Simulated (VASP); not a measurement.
Here is a VASP 6.6.1 calculation.

Contents of INCAR:

```
ALGO = Normal ; EDIFF = 1E-6
ENCUT = 500 ; GGA = PE
GGA_COMPAT = F ; ISIF = 2
ISMEAR = 0 ; LASPH = T
LCHARG = F ; LREAL = F
LWAVE = F ; NBANDS = 21
NELM = 120 ; PREC = Accurate
SIGMA = 0.01
```

File KPOINTS:

```
k-points
0
Gamma
  6 6 6
```

The input POSCAR:

```
Ge
1.0
    0.0000000000      2.8231174382      2.8231174382
    2.8231174382      0.0000000000      2.8231174382
    2.8231174382      2.8231174382      0.0000000000
Ge
2
Direct
    0.0000000000      0.0000000000      0.0000000000
    0.2500000000      0.2500000000      0.2500000000
```

Potentials or basis: VASP PAW PBE potentials, release 64 (Ge_d).

The run is started by

```bash
$ cat potpaw_PBE.64/Ge_d/POTCAR > POTCAR
$ mpirun -np 1 vasp_std > vasp.out
```

Task: What does it give for the pressure?

Result: 3.8 GPa.

Task: What does it give for the band gap on the k mesh?

Result: 0.09 eV.

Caveat: the cell stands under pressure. A k mesh can miss the band edges.

The PBE single point behind this (2 atoms in its input) took 14 s of wall time on one MPI rank of Intel Xeon 8481C. The host was shared, so the time is rough.
